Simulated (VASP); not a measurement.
# Bi2Sb2Se3 (an interface model) in VASP: single point with LDA

Aim: the single point of Bi2Sb2Se3 (an interface model) with LDA.

Everything below comes from runs of VASP 6.6.1. Logs are shortened: lines on timing, memory, paths and dates and some standing lists are left out, and cuts for length are marked.

## (1) The cell of the first run

The cell holds layers of an interface, 7 atoms: a = 4.042 Å, b = 4.042 Å, c = 26.670 Å, α = 90.00°, β = 90.00°, γ = 120.00°.

## (2) Single point, LDA

Input file INCAR:

```
SYSTEM = Bi2Sb2Se3
  PREC = Accurate
  ENCUT = 400
  EDIFF = 1E-6
  ISMEAR = 0
  SIGMA = 0.04
  LREAL = .False.
  LASPH = .True.
  NELM = 120
  ALGO = Normal
  ISIF = 2
  LWAVE = .False.
  LCHARG = .True.
  LDIPOL = .True.
  IDIPOL = 3
  DIPOL = 0.5 0.5 0.509
  LELF = .True.
  LVHAR = .True.
  LVACPOTAV = .True.
  NBANDS = 38
  GGA_COMPAT = .False.
  NELMDL = -8
```

Input file KPOINTS:

```
regular mesh
0
Gamma
  12 12 1
  0 0 0
```

Input file POSCAR:

```
Bi2Sb2Se3
1.0
    4.0418283158      0.0000000000      0.0000000000
   -2.0209141579      3.5003259992      0.0000000000
    0.0000000000      0.0000000000     26.6700000000
Sb Se Bi
2 3 2
Direct
    0.3333333333      0.6666666667      0.2867314260
    0.6666666667      0.3333333333      0.3474068803
    0.3333333333      0.6666666667      0.4535050597
    0.0000000000      0.0000000000      0.5851785490
    0.6666666667      0.3333333333      0.7164120416
    0.6666666667      0.3333333333      0.5134349238
    0.3333333333      0.6666666667      0.6575110971
```

Potentials or basis: VASP PAW LDA potentials, release 64 (Sb, Se, Bi_d).

Command:

```console
$ cat potpaw_LDA.64/Sb/POTCAR potpaw_LDA.64/Se/POTCAR potpaw_LDA.64/Bi_d/POTCAR > POTCAR
$ mpirun -np 1 vasp_std > vasp.out
```

OUTCAR:

```text
SYSTEM = Bi2Sb2Se3
   PREC = Accurate
   ENCUT = 400
   EDIFF = 1E-6
   ISMEAR = 0
   LREAL = .False.
   LASPH = .True.
   NELM = 120
   ISIF = 2
   NELMDL = -8

 ion  position               nearest neighbor table
   1  0.333  0.667  0.287-   2 2.84   2 2.84   2 2.84
   2  0.667  0.333  0.347-   1 2.84   1 2.84   1 2.84
   3  0.333  0.667  0.454-   6 2.83   6 2.83   6 2.83
   4  0.000  0.000  0.585-   6 3.02   6 3.02   6 3.02   7 3.03   7 3.03   7 3.03
   5  0.667  0.333  0.716-   7 2.81   7 2.81   7 2.81
   6  0.667  0.333  0.513-   3 2.83   3 2.83   3 2.83   4 3.02   4 3.02   4 3.02
   7  0.333  0.667  0.658-   5 2.81   5 2.81   5 2.81   4 3.03   4 3.03   4 3.03

  LATTYP: Found a hexagonal cell.
 ALAT       =     4.0418283158
 C/A-ratio  =     6.5984989753

  Lattice vectors:

 A1 = (   4.0418283158,   0.0000000000,   0.0000000000)
 A2 = (  -2.0209141579,   3.5003259992,   0.0000000000)
 A3 = (   0.0000000000,   0.0000000000,  26.6700000000)

Analysis of symmetry for initial positions (statically):
=====================================================================
 Subroutine PRICEL returns:
 Original cell was already a primitive cell.

 Routine SETGRP: Setting up the symmetry group for a
 hexagonal supercell.

 Subroutine GETGRP returns: Found  6 space group operations
 (whereof  6 operations were pure point group operations)
 out of a pool of 24 trial point group operations.

The static configuration has the point symmetry C_3v.

Analysis of symmetry for dynamics (positions and initial velocities):
=====================================================================
 Subroutine PRICEL returns:
 Original cell was already a primitive cell.

 Routine SETGRP: Setting up the symmetry group for a
 hexagonal supercell.

 Subroutine GETGRP returns: Found  6 space group operations
 (whereof  6 operations were pure point group operations)
 out of a pool of 24 trial point group operations.

The dynamic configuration has the point symmetry C_3v.

 Subroutine INISYM returns: Found  6 space group operations
 (whereof  6 operations are pure point group operations),
 and found     1 'primitive' translations

----------------------------------------------------------------------------------------

                                     Primitive cell

  volume of cell :     377.3196

  direct lattice vectors                    reciprocal lattice vectors
     4.041828316  0.000000000  0.000000000     0.247412785  0.142843838  0.000000000
    -2.020914158  3.500325999  0.000000000     0.000000000  0.285687676  0.000000000
     0.000000000  0.000000000 26.670000000     0.000000000  0.000000000  0.037495313

  length of vectors
     4.041828316  4.041828316 26.670000000     0.285687676  0.285687676  0.037495313

  position of ions in fractional coordinates (direct lattice)
     0.333333333  0.666666667  0.286731426
     0.666666667  0.333333333  0.347406880
     0.333333333  0.666666667  0.453505060
     0.000000000  0.000000000  0.585178549
     0.666666667  0.333333333  0.716412042
     0.666666667  0.333333333  0.513434924
     0.333333333  0.666666667  0.657511097

  ion indices of the primitive-cell ions
   primitive index   ion index
                 1           1
                 2           2
                 3           3
                 4           4
                 5           5
                 6           6
                 7           7

----------------------------------------------------------------------------------------

 KPOINTS: regular mesh

Automatic generation of k-mesh.
 Grid dimensions read from file:
 generate k-points for:   12   12    1

 Generating k-lattice:

  Cartesian coordinates                     Fractional coordinates (reciprocal lattice)
     0.020617732  0.011903653  0.000000000     0.083333333  0.000000000  0.000000000
     0.000000000  0.023807306  0.000000000     0.000000000  0.083333333  0.000000000
     0.000000000  0.000000000  0.037495313     0.000000000  0.000000000  1.000000000

  Length of vectors
     0.023807306  0.023807306  0.037495313

  Shift w.r.t. Gamma in fractional coordinates (k-lattice)
     0.000000000  0.000000000  0.000000000

 Subroutine IBZKPT returns following result:
 ===========================================

 Found     19 irreducible k-points:

 Following reciprocal coordinates:
            Coordinates               Weight
  0.000000  0.000000  0.000000      1.000000
  0.083333  0.000000  0.000000      6.000000
  0.166667  0.000000  0.000000      6.000000
  0.250000 -0.000000  0.000000      6.000000
  0.333333  0.000000  0.000000      6.000000
  0.416667  0.000000  0.000000      6.000000
[... 11 lines left out ...]
  0.333333  0.250000  0.000000     12.000000
  0.333333  0.333333  0.000000      2.000000
   k-points           NKPTS =     19   k-points in BZ     NKDIM =     19   number of bands    NBANDS=     38
   number of dos      NEDOS =    301   number of ions     NIONS =      7
   total plane-waves  NPLWV = 141120
   dimension x,y,z NGX =    28 NGY =   28 NGZ =  180
   dimension x,y,z NGXF=    56 NGYF=   56 NGZF=  360
   ions per type =               2   3   2
   NGX,Y,Z   is equivalent  to a cutoff of  11.52, 11.52, 11.22 a.u.
   NGXF,Y,Z  is equivalent  to a cutoff of  23.03, 23.03, 22.44 a.u.
 SYSTEM =  Bi2Sb2Se3
   PREC   = accura    normal or accurate (medium, high low for compatibility)
   ISTART =      0    job   : 0-new  1-cont  2-samecut
   ICHARG =      2    charge: 1-file 2-atom 10-const
   ISPIN  =      1    spin polarized calculation?
   LNONCOLLINEAR =      F non collinear calculations
   LSORBIT =      F    spin-orbit coupling
   LASPH  =      T    aspherical Exc in radial PAW
   ENCUT  =  400.0 eV  29.40 Ry    5.42 a.u.   6.59  6.59 43.49*2*pi/ulx,y,z
   NELM   =    120;   NELMIN=  2; NELMDL= -8     # of ELM steps
   EDIFF  = 0.1E-05   stopping-criterion for ELM
   LREAL  =      F    real-space projection
   EDIFFG = 0.1E-04   stopping-criterion for IOM
   NSW    =      0    number of steps for IOM
   IBRION =     -1    ionic relax: 0-MD 1-quasi-New 2-CG
   NFREE  =      0    steps in history (QN), initial steepest desc. (CG)
   ISIF   =      2    stress and relaxation
   ISYM   =      2    0-nonsym 1-usesym 2-fastsym
   POTIM  = 0.5000    time-step for ionic-motion
   TEBEG  =    0.0;   TEEND  =   0.0 temperature during run
   PSTRESS=    0.0 pullay stress
   NELECT =      58.0000    total number of electrons
   NUPDOWN=      -1.0000    fix difference up-down
   EMIN   =  10.00;   EMAX   =-10.00  energy-range for DOS
   EFERMI =   0.00;   METHOD = LEGACY
   ISMEAR =     0;   SIGMA  =   0.04  broadening in eV -4-tet -1-fermi 0-gaus
   EFERMI_NEDOS =   21; number of points for ismear=-14 and -15
   IALGO  =     38    algorithm
   IMIX   =      4    mixing-type and parameters
     AMIX     =   0.40;   BMIX     =  1.00
     AMIX_MAG =   1.60;   BMIX_MAG =  1.00
  volume/ion in A,a.u.               =      53.90       363.75
  Fermi-wavevector in a.u.,A,eV,Ry     =   0.876963  1.657219 10.463741  0.769063
  Thomas-Fermi vector in A             =   1.996845
   LORBIT       =      0    0 simple, 1 ext, 2 COOP (PROOUT), +10 PAW based schemes
   GGA     = CA    functional components
   LHFCALC =     F    Hartree Fock is set to
   AEXX    =    0.0000 exact exchange contribution
   IVDW    =     0    specifies the selected vdW correction
   LEPSILON=     F    determine dielectric tensor
   LRPA    =     F    only Hartree local field effects (RPA)
 non-spin polarized calculation
 Gauss-broadening in eV      SIGMA  =   0.04
  energy-cutoff  :      400.00
  volume of cell :      377.32
 maximum number of plane-waves:      6939
 NGX is ok and might be reduce to    28
   NGX = 13   NGY = 13   NGZ = 87

 dipolmoment           0.000000      0.000000     -0.084373 electrons x Angstroem

 number of electron      57.9999995 magnetization

 dipolmoment           0.000000      0.000000      0.012701 electrons x Angstroem

 Free energy of the ion-electron system (eV)
  ---------------------------------------------------
  ext. energy  EPLUGINS =         0.00000000
  ---------------------------------------------------
  free energy    TOTEN  =       -32.51906924 eV

  energy without entropy =      -32.51906924  energy(sigma->0) =      -32.51906924

 E-fermi :   0.7683     XC(G=0):  -5.6852

 val. band max:        0.5768481602   @ k =   0.0833   0.0000   0.0000
 cond. band min:       0.9364753214   @ k =   0.0000   0.0000   0.0000
 fundamental gap:      0.3596271613
 Fermi energy:         0.7683087833

 k-point     1 :       0.0000    0.0000    0.0000
  band No.  band energies     occupation
      1     -22.7770      2.00000
      2     -22.7770      2.00000
      3     -22.7511      2.00000
      4     -22.7477      2.00000
      5     -22.7477      2.00000
      6     -22.7412      2.00000
[... 30 lines left out ...]
     37       3.3937      0.00000
     38       3.3937      0.00000

 k-point     2 :       0.0833    0.0000    0.0000
  band No.  band energies     occupation
      1     -22.7781      2.00000
      2     -22.7748      2.00000
      3     -22.7498      2.00000
      4     -22.7487      2.00000
      5     -22.7455      2.00000
      6     -22.7425      2.00000
[... 30 lines left out ...]
     37       3.4492      0.00000
     38       3.5703      0.00000

 k-point     3 :       0.1667    0.0000    0.0000
  band No.  band energies     occupation
      1     -22.7817      2.00000
      2     -22.7690      2.00000
      3     -22.7523      2.00000
      4     -22.7474      2.00000
      5     -22.7444      2.00000
      6     -22.7416      2.00000
[... 30 lines left out ...]
     37       3.9188      0.00000
[... 576 lines left out ...]
 k-point    18 :       0.3333    0.2500    0.0000
  band No.  band energies     occupation
      1     -22.7867      2.00000
      2     -22.7678      2.00000
      3     -22.7558      2.00000
      4     -22.7500      2.00000
      5     -22.7405      2.00000
      6     -22.7362      2.00000
[... 30 lines left out ...]
     37       4.6702      0.00000
     38       4.9869      0.00000

 k-point    19 :       0.3333    0.3333    0.0000
  band No.  band energies     occupation
      1     -22.7829      2.00000
      2     -22.7714      2.00000
      3     -22.7523      2.00000
      4     -22.7452      2.00000
      5     -22.7443      2.00000
      6     -22.7393      2.00000
[... 30 lines left out ...]
     37       4.7566      0.00000
     38       5.0875      0.00000

------------------------ aborting loop because EDIFF is reached ----------------------------------------

  FORCE on cell =-STRESS in cart. coord.  units (eV):
  Direction    XX          YY          ZZ          XY          YZ          ZX
  --------------------------------------------------------------------------------------
  -------------------------------------------------------------------------------------
  Total        1.0432435      1.0432435      0.3430612     -0.0000000     -0.0000000      0.0000000
  in kB        4.4298284      4.4298284      1.4567089     -0.0000000     -0.0000000      0.0000000
  external PRESSURE =       3.4387886 kB  Pullay stress =       0.0000000 kB

 VOLUME and BASIS-vectors are now :
 -----------------------------------------------------------------------------
  energy-cutoff  :      400.00
  volume of cell :      377.32
      direct lattice vectors                 reciprocal lattice vectors
     4.041828316  0.000000000  0.000000000     0.247412785  0.142843838  0.000000000
    -2.020914158  3.500325999  0.000000000     0.000000000  0.285687676  0.000000000
     0.000000000  0.000000000 26.670000000     0.000000000  0.000000000  0.037495313

 POSITION                                       TOTAL-FORCE (eV/Angst)
 -----------------------------------------------------------------------------------
     -0.00000      2.33355      7.64713         0.000000      0.000000     -0.142520
      2.02091      1.16678      9.26534         0.000000      0.000000      0.143712
     -0.00000      2.33355     12.09498         0.000000      0.000000     -0.041443
      0.00000      0.00000     15.60671         0.000000      0.000000     -0.000189
      2.02091      1.16678     19.10671         0.000000      0.000000      0.038987
      2.02091      1.16678     13.69331        -0.000000      0.000000      0.021986
     -0.00000      2.33355     17.53582         0.000000     -0.000000     -0.020532
 -----------------------------------------------------------------------------------
    total drift:                               -0.000000     -0.000000     -0.001960

  FREE ENERGIE OF THE ION-ELECTRON SYSTEM (eV)
  ---------------------------------------------------
  free  energy   TOTEN  =       -32.5190692389 eV

  energy  without entropy=      -32.5190692389  energy(sigma->0) =      -32.51906924

 vacuum level on the upper side and lower side of the slab         5.819         5.657
```

Wall time 9 min (1 thread of Intel Xeon 8259CL, shared host); peak memory 0.39 GiB.

What came out:

```
Free energy            : -32.5191 eV
Largest force          : 0.144 eV/Å
Band gap on the k mesh : 0.36 eV (least direct gap 0.38 eV)
```

Forces on the atoms (eV/Å):
```
Sb   0.000  0.000 -0.143
Sb   0.000  0.000  0.144
Se   0.000  0.000 -0.041
Se   0.000  0.000  0.000
Se   0.000  0.000  0.039
Bi   0.000  0.000  0.022
Bi   0.000  0.000 -0.021
```

Caveat: spin-orbit coupling is left out, which moves the levels of the heavy elements.
